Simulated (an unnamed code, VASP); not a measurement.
MgO2 in VASP and in the unnamed code

```
CELL_PARAMETERS angstrom
1.56464 0.90335 3.49398
-1.56464 0.90335 3.49398
0.00000 -1.80669 3.49398
ATOMIC_POSITIONS crystal
Mg 0.00000 0.00000 0.00000
O 0.42879 0.42879 0.42879
O 0.57121 0.57121 0.57121
```

Change from the starting cell: strain -0.025 along x and y, +0.000 along z, atoms carried along.

Alike in both runs: task single point; functional r2SCAN; k mesh 12 × 12 × 12; occupations gaussian, width 0.05 eV; no spin polarisation.

```csv
,VASP,unnamed code
version,VASP 6.6.1,unnamed code
potentials or method,"VASP PAW PBE potentials, release 64 (Mg_sv, O)","scalar-relativistic, plane waves, PAW"
plane-wave cutoff (eV),920,500
valence electrons in the cell,22,22
```

|  | VASP | unnamed code | unnamed code less VASP |
| --- | --- | --- | --- |
| gap on the k mesh at the Fermi level (eV) | 2.85 | 2.87 | +0.020 |
| least direct gap on the mesh (eV) | 2.85 | 2.87 | +0.020 |
| pressure (GPa) | 0.9 | 0.0 | -0.86 |
| traceless stress, the component that is largest in VASP (GPa) | -4.63 | -5.73 | -1.106 |
| rms of the force components (eV/Å) | 0.178 | 0.261 | +0.0832 |

VASP's potentials were made for PBE, not for r2SCAN. Atom by atom the forces differ by 0.083 eV/Å (rms over components).

Cost of the runs:

|  | VASP | unnamed code |
| --- | --- | --- |
| wall time | not given | 12 s |
| run on | 1 core | 1 thread |
| processor | AMD EPYC 9R45 (Zen 5) | AMD EPYC (Zen 3) |
| launch command | `mpirun -np 1 vasp_std > vasp.out` | `dft run input.yaml --threads 1 --pin off --max-ram 2560MiB --backend cpu --events-out ev --progress --plain --runs-dir out` |

Each time is that of a single run on a host shared with other jobs, which can slow it. A time includes anything else that the run computed. The unnamed code was a development build. These times show the scale of the cost.
